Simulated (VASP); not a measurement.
# Ir3Pt (Fm-3m) in VASP: notebook

Runs on Ir3Pt. Level: PBE. Tasks: single point, relaxation of cell and atoms.

Everything below comes from runs of VASP 6.6.1. Logs are shortened: lines on timing, memory, paths and dates and some standing lists are left out, and cuts for length are marked.

### 1 The cell of the first run

Symmetry: Fm-3m, No. 225, cubic system. The conventional cell has a = 6.249 Å, b = 6.249 Å, c = 6.249 Å, α = 90.00°, β = 90.00°, γ = 90.00°. Ir (site symmetry -43m) has 10 Ir at 2.71 to 3.12 Å and 4 Pt at 2.71 Å within 3.6 Å. Within 3.6 Å of Ir (site symmetry m-3m) lie 8 Ir at 2.71 Å and 6 Pt at 3.12 Å. Within 3.6 Å of Pt (site symmetry m-3m) lie 14 Ir at 2.71 to 3.12 Å.

The cell was generated, and may not be a known phase.

### 2 Single point, PBE

INCAR reads:

```
PREC = Accurate ; ENCUT = 500
EDIFF = 1E-6 ; ISMEAR = 0
SIGMA = 0.1 ; LREAL = F
LASPH = T ; NELM = 120
ALGO = Normal ; ISIF = 2
LWAVE = F ; LCHARG = F
GGA = PE ; NBANDS = 26
GGA_COMPAT = F
```

KPOINTS reads:

```
regular mesh
0
Gamma
  6 6 6
```

POSCAR reads:

```
Ir3Pt
1.0
    0.0000000000      3.1243879531      3.1243879531
    3.1243879531      0.0000000000      3.1243879531
    3.1243879531      3.1243879531      0.0000000000
Ir Pt
3 1
Direct
    0.2500000000      0.2500000000      0.2500000000
    0.0000000000      0.0000000000      0.0000000000
    0.7500000000      0.7500000000      0.7500000000
    0.5000000000      0.5000000000      0.5000000000
```

Potentials or basis: VASP PAW PBE potentials, release 64 (Ir, Pt).

Command:

```bash
$ cat potpaw_PBE.64/Ir/POTCAR potpaw_PBE.64/Pt/POTCAR > POTCAR
$ mpirun -np 1 vasp_std > vasp.out
```

OUTCAR:

```text
PREC = Accurate
   ENCUT = 500
   EDIFF = 1E-6
   ISMEAR = 0
   LREAL = F
   LASPH = T
   NELM = 120
   ISIF = 2
   GGA = PE

 ion  position               nearest neighbor table
   1  0.250  0.250  0.250-   2 2.71   4 2.71   2 2.71   2 2.71   2 2.71   4 2.71   4 2.71   4 2.71
                             3 3.12   3 3.12   3 3.12   3 3.12   3 3.12   3 3.12
   2  0.000  0.000  0.000-   1 2.71   3 2.71   3 2.71   3 2.71   3 2.71   1 2.71   1 2.71   1 2.71
                             4 3.12   4 3.12   4 3.12   4 3.12   4 3.12   4 3.12
   3  0.750  0.750  0.750-   2 2.71   4 2.71   4 2.71   4 2.71   4 2.71   2 2.71   2 2.71   2 2.71
                             1 3.12   1 3.12   1 3.12   1 3.12   1 3.12   1 3.12
   4  0.500  0.500  0.500-   1 2.71   3 2.71   1 2.71   1 2.71   1 2.71   3 2.71   3 2.71   3 2.71
                             2 3.12   2 3.12   2 3.12   2 3.12   2 3.12   2 3.12

  LATTYP: Found a face centered cubic cell.
 ALAT       =     6.2487759062

  Lattice vectors:

 A1 = (   0.0000000000,   3.1243879531,   3.1243879531)
 A2 = (   3.1243879531,   0.0000000000,   3.1243879531)
 A3 = (   3.1243879531,   3.1243879531,   0.0000000000)

Analysis of symmetry for initial positions (statically):
=====================================================================
 Subroutine PRICEL returns:
 Original cell was already a primitive cell.

 Routine SETGRP: Setting up the symmetry group for a
 face centered cubic supercell.

 Subroutine GETGRP returns: Found 48 space group operations
 (whereof 48 operations were pure point group operations)
 out of a pool of 48 trial point group operations.

The static configuration has the point symmetry O_h .

Analysis of symmetry for dynamics (positions and initial velocities):
=====================================================================
 Subroutine PRICEL returns:
 Original cell was already a primitive cell.

 Routine SETGRP: Setting up the symmetry group for a
 face centered cubic supercell.

 Subroutine GETGRP returns: Found 48 space group operations
 (whereof 48 operations were pure point group operations)
 out of a pool of 48 trial point group operations.

The dynamic configuration has the point symmetry O_h .

 Subroutine INISYM returns: Found 48 space group operations
 (whereof 48 operations are pure point group operations),
 and found     1 'primitive' translations

----------------------------------------------------------------------------------------

                                     Primitive cell

  volume of cell :      60.9993

  direct lattice vectors                    reciprocal lattice vectors
     0.000000000  3.124387953  3.124387953    -0.160031343  0.160031343  0.160031343
     3.124387953  0.000000000  3.124387953     0.160031343 -0.160031343  0.160031343
     3.124387953  3.124387953  0.000000000     0.160031343  0.160031343 -0.160031343

  length of vectors
     4.418551817  4.418551817  4.418551817     0.277182417  0.277182417  0.277182417

  position of ions in fractional coordinates (direct lattice)
     0.250000000  0.250000000  0.250000000
     0.000000000  0.000000000  0.000000000
     0.750000000  0.750000000  0.750000000
     0.500000000  0.500000000  0.500000000

  ion indices of the primitive-cell ions
   primitive index   ion index
                 1           1
                 2           2
                 3           3
                 4           4

----------------------------------------------------------------------------------------

 KPOINTS: regular mesh

Automatic generation of k-mesh.
 Grid dimensions read from file:
 generate k-points for:    6    6    6

 Generating k-lattice:

  Cartesian coordinates                     Fractional coordinates (reciprocal lattice)
    -0.026671890  0.026671890  0.026671890     0.166666667  0.000000000  0.000000000
     0.026671890 -0.026671890  0.026671890     0.000000000  0.166666667  0.000000000
     0.026671890  0.026671890 -0.026671890     0.000000000  0.000000000  0.166666667

  Length of vectors
     0.046197069  0.046197069  0.046197069

  Shift w.r.t. Gamma in fractional coordinates (k-lattice)
     0.000000000  0.000000000  0.000000000

 Subroutine IBZKPT returns following result:
 ===========================================

 Found     16 irreducible k-points:

 Following reciprocal coordinates:
            Coordinates               Weight
  0.000000  0.000000  0.000000      1.000000
  0.166667  0.000000  0.000000      8.000000
  0.333333  0.000000  0.000000      8.000000
  0.500000  0.000000  0.000000      4.000000
  0.166667  0.166667  0.000000      6.000000
  0.333333  0.166667  0.000000     24.000000
[... 8 lines left out ...]
 -0.333333  0.333333  0.166667     24.000000
 -0.333333  0.500000  0.166667     12.000000
   k-points           NKPTS =     16   k-points in BZ     NKDIM =     16   number of bands    NBANDS=     26
   number of dos      NEDOS =    301   number of ions     NIONS =      4
   total plane-waves  NPLWV =  32768
   dimension x,y,z NGX =    32 NGY =   32 NGZ =   32
   dimension x,y,z NGXF=    64 NGYF=   64 NGZF=   64
   ions per type =               3   1
   NGX,Y,Z   is equivalent  to a cutoff of  12.04, 12.04, 12.04 a.u.
   NGXF,Y,Z  is equivalent  to a cutoff of  24.08, 24.08, 24.08 a.u.
 SYSTEM =  unknown system
   PREC   = accura    normal or accurate (medium, high low for compatibility)
   ISTART =      0    job   : 0-new  1-cont  2-samecut
   ICHARG =      2    charge: 1-file 2-atom 10-const
   ISPIN  =      1    spin polarized calculation?
   LNONCOLLINEAR =      F non collinear calculations
   LSORBIT =      F    spin-orbit coupling
   LASPH  =      T    aspherical Exc in radial PAW
   ENCUT  =  500.0 eV  36.75 Ry    6.06 a.u.   8.06  8.06  8.06*2*pi/ulx,y,z
   NELM   =    120;   NELMIN=  2; NELMDL= -5     # of ELM steps
   EDIFF  = 0.1E-05   stopping-criterion for ELM
   LREAL  =      F    real-space projection
   EDIFFG = 0.1E-04   stopping-criterion for IOM
   NSW    =      0    number of steps for IOM
   IBRION =     -1    ionic relax: 0-MD 1-quasi-New 2-CG
   NFREE  =      0    steps in history (QN), initial steepest desc. (CG)
   ISIF   =      2    stress and relaxation
   ISYM   =      2    0-nonsym 1-usesym 2-fastsym
   POTIM  = 0.5000    time-step for ionic-motion
   TEBEG  =    0.0;   TEEND  =   0.0 temperature during run
   PSTRESS=    0.0 pullay stress
   NELECT =      37.0000    total number of electrons
   NUPDOWN=      -1.0000    fix difference up-down
   EMIN   =  10.00;   EMAX   =-10.00  energy-range for DOS
   EFERMI =   0.00;   METHOD = LEGACY
   ISMEAR =     0;   SIGMA  =   0.10  broadening in eV -4-tet -1-fermi 0-gaus
   EFERMI_NEDOS =   21; number of points for ismear=-14 and -15
   IALGO  =     38    algorithm
   IMIX   =      4    mixing-type and parameters
     AMIX     =   0.40;   BMIX     =  1.00
     AMIX_MAG =   1.60;   BMIX_MAG =  1.00
  volume/ion in A,a.u.               =      15.25       102.91
  Fermi-wavevector in a.u.,A,eV,Ry     =   1.385800  2.618782 26.129182  1.920441
  Thomas-Fermi vector in A             =   2.510176
   LORBIT       =      0    0 simple, 1 ext, 2 COOP (PROOUT), +10 PAW based schemes
   GGA     = PE    functional components
   LHFCALC =     F    Hartree Fock is set to
   AEXX    =    0.0000 exact exchange contribution
   IVDW    =     0    specifies the selected vdW correction
   LEPSILON=     F    determine dielectric tensor
   LRPA    =     F    only Hartree local field effects (RPA)
 non-spin polarized calculation
 Gauss-broadening in eV      SIGMA  =   0.10
  energy-cutoff  :      500.00
  volume of cell :       61.00
 maximum number of plane-waves:      1572
   NGX = 17   NGY = 17   NGZ = 17

 number of electron      36.9999999 magnetization

 Free energy of the ion-electron system (eV)
  ---------------------------------------------------
  ext. energy  EPLUGINS =         0.00000000
  ---------------------------------------------------
  free energy    TOTEN  =       -30.53733885 eV

  energy without entropy =      -30.48029469  energy(sigma->0) =      -30.50881677

 E-fermi :   9.3691     XC(G=0): -13.4967

 val. band max:        9.3666643836   @ k =   0.5000   0.3333   0.1667
 cond. band min:       9.3772882547   @ k =   0.1667   0.0000   0.0000
 fundamental gap:      0.0106238711
 Fermi energy:         9.3691163543

 k-point     1 :       0.0000    0.0000    0.0000
  band No.  band energies     occupation
      1      -0.6328      2.00000
      2       2.9165      2.00000
      3       2.9165      2.00000
      4       4.8894      2.00000
      5       4.8894      2.00000
      6       4.8894      2.00000
[... 18 lines left out ...]
     25      17.1619      0.00000
     26      17.1619      0.00000

 k-point     2 :       0.1667    0.0000    0.0000
  band No.  band energies     occupation
      1      -0.1899      2.00000
      2       3.1833      2.00000
      3       3.1833      2.00000
      4       4.1193      2.00000
      5       4.6429      2.00000
      6       4.6429      2.00000
[... 18 lines left out ...]
     25      17.2506      0.00000
     26      17.4110      0.00000

 k-point     3 :       0.3333    0.0000    0.0000
  band No.  band energies     occupation
      1       1.0112      2.00000
      2       3.8503      2.00000
      3       3.9007      2.00000
      4       3.9007      2.00000
      5       4.2807      2.00000
      6       4.5875      2.00000
[... 18 lines left out ...]
     25      17.7241      0.00000
     26      17.7288      0.00000

 k-point     4 :       0.5000    0.0000    0.0000
  band No.  band energies     occupation
      1       2.5981      2.00000
      2       2.6942      2.00000
      3       4.5596      2.00000
      4       4.6843      2.00000
      5       4.6843      2.00000
      6       4.7775      2.00000
[... 18 lines left out ...]
     25      17.7507      0.00000
     26      17.7509      0.00000
[... 264 lines left out ...]
      1       1.8525      2.00000
      2       3.1603      2.00000
      3       3.1856      2.00000
      4       3.8420      2.00000
      5       4.5683      2.00000
      6       4.5980      2.00000
[... 18 lines left out ...]
     25      17.8180      0.00000
     26      17.8912      0.00000

 k-point    15 :      -0.3333    0.3333    0.1667
  band No.  band energies     occupation
      1       2.6943      2.00000
      2       2.7271      2.00000
      3       3.4550      2.00000
      4       3.4672      2.00000
      5       4.7990      2.00000
      6       5.0078      2.00000
[... 18 lines left out ...]
     25      18.3218      0.00000
     26      18.5536      0.00000

 k-point    16 :      -0.3333    0.5000    0.1667
  band No.  band energies     occupation
      1       2.7041      2.00000
      2       2.7165      2.00000
      3       3.2851      2.00000
      4       3.2920      2.00000
      5       4.6682      2.00000
      6       4.6981      2.00000
[... 18 lines left out ...]
     25      18.2277      0.00000
     26      18.2301      0.00000

------------------------ aborting loop because EDIFF is reached ----------------------------------------

  FORCE on cell =-STRESS in cart. coord.  units (eV):
  Direction    XX          YY          ZZ          XY          YZ          ZX
  --------------------------------------------------------------------------------------
  -------------------------------------------------------------------------------------
  Total        0.0569680      0.0569680      0.0569680      0.0000000     -0.0000000     -0.0000000
  in kB        1.4962933      1.4962933      1.4962933      0.0000000     -0.0000000     -0.0000000
  external PRESSURE =       1.4962933 kB  Pullay stress =       0.0000000 kB

 VOLUME and BASIS-vectors are now :
 -----------------------------------------------------------------------------
  energy-cutoff  :      500.00
  volume of cell :       61.00
      direct lattice vectors                 reciprocal lattice vectors
     0.000000000  3.124387953  3.124387953    -0.160031343  0.160031343  0.160031343
     3.124387953  0.000000000  3.124387953     0.160031343 -0.160031343  0.160031343
     3.124387953  3.124387953  0.000000000     0.160031343  0.160031343 -0.160031343

 POSITION                                       TOTAL-FORCE (eV/Angst)
 -----------------------------------------------------------------------------------
      1.56219      1.56219      1.56219         0.000000      0.000000      0.000000
      0.00000      0.00000      0.00000         0.000000      0.000000      0.000000
      4.68658      4.68658      4.68658        -0.000000     -0.000000     -0.000000
      3.12439      3.12439      3.12439         0.000000      0.000000     -0.000000
 -----------------------------------------------------------------------------------
    total drift:                                0.000000     -0.000000      0.000000

  FREE ENERGIE OF THE ION-ELECTRON SYSTEM (eV)
  ---------------------------------------------------
  free  energy   TOTEN  =       -30.5373388469 eV

  energy  without entropy=      -30.4802946856  energy(sigma->0) =      -30.50881677
```

It used 38 s of CPU time on 1 thread of Intel(R) Xeon(R) Processor (Emerald Rapids) (shared host).

What came out:

```yaml
Free_energy: -30.5373 eV
Pressure: 0.1 GPa
Band_gap_on_the_k_mesh: zero (an odd number of electrons rules out a gap without spin polarisation)
```

Levels at points of the mesh, in eV from the Fermi level:
| k point | band 16 | band 17 | band 18 | band 19 | band 20 | band 21 | band 22 | band 23 |
| --- | --- | --- | --- | --- | --- | --- | --- | --- |
| (0.00, 0.00, 0.00) | -0.02 | 0.12 | 0.12 | 1.27 | 1.27 | 1.27 | 5.05 | 5.37 |
| (0.50, 0.00, 0.00) | -0.36 | -0.32 | -0.32 | 0.14 | 0.14 | 0.44 | 0.91 | 6.52 |
| (0.50, 0.50, 0.00) | -0.62 | -0.31 | 0.03 | 0.10 | 0.10 | 0.47 | 0.71 | 1.91 |

Caveat: spin-orbit coupling is left out, which moves the levels of the heavy elements.

### 3 Relaxation of cell and atoms, PBE

INCAR reads:

```
SYSTEM = Ir3Pt
  ALGO = Normal
  EDIFF = 1E-7
  EDIFFG = -0.04
  ENCUT = 500
  GGA = PE
  GGA_COMPAT = .FALSE.
  IBRION = 2
  ISIF = 3
  ISMEAR = 0
  LASPH = .TRUE.
  LCHARG = .FALSE.
  LREAL = .FALSE.
  LWAVE = .FALSE.
  NELM = 120
  NELMIN = 4
  NSW = 90
  PREC = Accurate
  SIGMA = 0.1
```

KPOINTS reads:

```
k-points
0
G
  6 6 6
  0 0 0
```

POSCAR reads:

```
Ir3Pt
1.0
    0.0000000000      3.1226126598      3.1226126598
    3.1226126598      0.0000000000      3.1226126598
    3.1226126598      3.1226126598      0.0000000000
Ir Pt
3 1
Direct
    0.2500000000      0.2500000000      0.2500000000
    0.0000000000      0.0000000000      0.0000000000
    0.7500000000      0.7500000000      0.7500000000
    0.5000000000      0.5000000000      0.5000000000
```

Potentials or basis: VASP PAW PBE potentials, release 64 (Ir, Pt).

Command:

```bash
$ cat potpaw_PBE.64/Ir/POTCAR potpaw_PBE.64/Pt/POTCAR > POTCAR
$ mpirun -np 1 vasp_std > vasp.out
```

Wall time 80 s (1 thread of Intel Xeon 8481C, shared host); peak memory 0.2 GiB.

The run converged. Its results:

| Item | Value |
| --- | --- |
| Free energy | -30.5373 eV |
| Relaxed volume | 15.26 Å³/atom |
| Relaxed cell | a = 4.419 Å, b = 4.419 Å, c = 4.419 Å, α = 60.00°, β = 60.00°, γ = 60.00° |
| Space group after relaxing (to 0.1 Å) | Fm-3m (No. 225) |
| Energy gained by relaxing | 0.1 meV/atom |
| Ionic steps | 3 |
| Pressure after relaxing | 0.0 GPa |
| Band gap on the k mesh | zero (an odd number of electrons rules out a gap without spin polarisation) |

Step by step:
```
step  energy change (eV)  largest force (eV/Å)  pressure (GPa)  volume (Å³)
   1              0.0000                0.0000            0.64        60.90
   2              0.0022                0.0000           -1.89        61.44
   3             -0.0003                0.0000            0.02        61.03
```

Final structure:
```
CELL_PARAMETERS angstrom
0.00000 3.12487 3.12487
3.12487 0.00000 3.12487
3.12487 3.12487 0.00000
ATOMIC_POSITIONS crystal
Ir 0.25000 0.25000 0.25000
Ir 0.00000 0.00000 0.00000
Ir 0.75000 0.75000 0.75000
Pt 0.50000 0.50000 0.50000
```

Levels at points of the mesh, in eV from the Fermi level:
```
           k point  band 17  band 18  band 19  band 20  band 21  band 22
(0.00, 0.00, 0.00)     0.12     0.12     1.27     1.27     1.27     5.05
(0.50, 0.00, 0.00)    -0.32    -0.32     0.14     0.14     0.44     0.91
(0.50, 0.50, 0.00)    -0.31     0.03     0.10     0.10     0.46     0.70
```

Caveat: spin-orbit coupling is left out, which moves the levels of the heavy elements.

### 4 Relaxation of cell and atoms, PBE

This run uses another cell than the first one, of 17.73 Å³/atom.

INCAR reads:

```
SYSTEM = Ir3Pt
PREC     = Accurate       ! precision mode
ENCUT    = 500            ! plane-wave cutoff, eV
EDIFF    = 1E-7           ! SCF threshold, eV
ISMEAR   = 0              ! smearing method
SIGMA    = 0.1            ! smearing width, eV
LREAL    = .False.        ! projectors in reciprocal space
LASPH    = .True.         ! aspherical terms in the spheres
NELM     = 120            ! most SCF steps
ALGO     = Normal         ! electronic algorithm
ISIF     = 3              ! what is computed and relaxed
LWAVE    = .False.        ! write WAVECAR
LCHARG   = .False.        ! write CHGCAR
GGA      = PE             ! functional
IBRION   = 2              ! ionic algorithm
NSW      = 90             ! ionic steps
EDIFFG   = -0.04          ! ionic threshold
GGA_COMPAT= .False.      
NELMIN   = 4
```

KPOINTS reads:

```
Automatic mesh
0
Gamma
  4 4 4
  0 0 0
```

POSCAR reads:

```
Ir3Pt
1.0
    0.0000000000      3.2852845000      3.2852845000
    3.2852845000      0.0000000000      3.2852845000
    3.2852845000      3.2852845000      0.0000000000
Ir Pt
3 1
Direct
    0.2500000000      0.2500000000      0.2500000000
    0.0000000000      0.0000000000      0.0000000000
    0.7500000000      0.7500000000      0.7500000000
    0.5000000000      0.5000000000      0.5000000000
```

Command:

```bash
$ cat potpaw_PBE.64/Ir/POTCAR potpaw_PBE.64/Pt/POTCAR > POTCAR
$ mpirun -np 1 vasp_std > vasp.out
```

Run time: 2.2 min. Hardware: 1 thread of Intel Xeon 8481C, shared host; peak memory 0.21 GiB.

It converged, with:

```yaml
Free_energy: -30.5615 eV
Relaxed_volume: 15.25 Å³/atom
Relaxed_cell: a = 4.418 Å, b = 4.418 Å, c = 4.418 Å, α = 60.00°, β = 60.00°, γ = 60.00°
Space_group_after_relaxing_to_0.1_Å: Fm-3m (No. 225)
Pressure_after_relaxing: 0.1 GPa
Band_gap_on_the_k_mesh: zero (an odd number of electrons rules out a gap without spin polarisation)
```

Final structure:
```yaml
crystal:
  lattice:
    - [0.00000, 3.12427, 3.12427]
    - [3.12427, 0.00000, 3.12427]
    - [3.12427, 3.12427, 0.00000]
  atoms:
    - { symbol: Ir, position: [0.25000, 0.25000, 0.25000] }
    - { symbol: Ir, position: [0.00000, 0.00000, 0.00000] }
    - { symbol: Ir, position: [0.75000, 0.75000, 0.75000] }
    - { symbol: Pt, position: [0.50000, 0.50000, 0.50000] }
```

Levels at points of the mesh, in eV from the Fermi level:
| k point | band 15 | band 16 | band 17 | band 18 | band 19 | band 20 | band 21 | band 22 |
| --- | --- | --- | --- | --- | --- | --- | --- | --- |
| (0.00, 0.00, 0.00) | -0.14 | -0.14 | 0.07 | 0.07 | 1.17 | 1.17 | 1.17 | 4.92 |
| (0.50, 0.00, 0.00) | -0.45 | -0.45 | -0.43 | -0.43 | 0.04 | 0.04 | 0.33 | 0.81 |
| (0.50, 0.50, 0.00) | -1.07 | -0.69 | -0.45 | -0.02 | 0.00 | 0.00 | 0.33 | 0.65 |

Caveat: the k points lie up to 0.44 Å⁻¹ apart in the final cell, too coarse for converged energies and pressures of a metal; spin-orbit coupling is left out, which moves the levels of the heavy elements.

(Continued in part 2 of 2.)

The gap in the log of VASP goes by the Fermi energy; the results here count the filled bands.